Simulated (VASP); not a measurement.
A run of VASP 6.6.1:

The input INCAR:

```
SYSTEM = GaP2
  ALGO = Normal
  EDIFF = 1E-6
  ENCUT = 500
  GGA = PE
  GGA_COMPAT = .FALSE.
  ISIF = 2
  ISMEAR = 0
  LASPH = .TRUE.
  LCHARG = .FALSE.
  LREAL = .FALSE.
  LWAVE = .FALSE.
  NBANDS = 18
  NELM = 120
  PREC = Accurate
  SIGMA = 0.2
```

File KPOINTS:

```
k-points
0
G
  6 6 6
  0 0 0
```

The input POSCAR:

```
GaP2
1.0
   -2.4565918381      2.4565918381      2.2985265053
    2.4565918381     -2.4565918381      2.2985265053
    2.4565918381      2.4565918381     -2.2985265053
Ga P
1 2
Direct
    0.0000000000      0.0000000000      0.0000000000
    0.7500000000      0.2500000000      0.5000000000
    0.2500000000      0.7500000000      0.5000000000
```

Potentials or basis: VASP PAW PBE potentials, release 64 (Ga_d, P).

Run with:

```bash
$ cat potpaw_PBE.64/Ga_d/POTCAR potpaw_PBE.64/P/POTCAR > POTCAR
$ mpirun -np 1 vasp_std > vasp.out
```

Hardware: 1 thread of Intel Xeon 8481C, on a shared host.

Q: How long does it take, and how much memory?

A: Run time: 21 s on 1 thread of Intel Xeon 8481C, on a shared host, peak memory 0.18 GiB. Counts: scf iterations 12, k points 30.
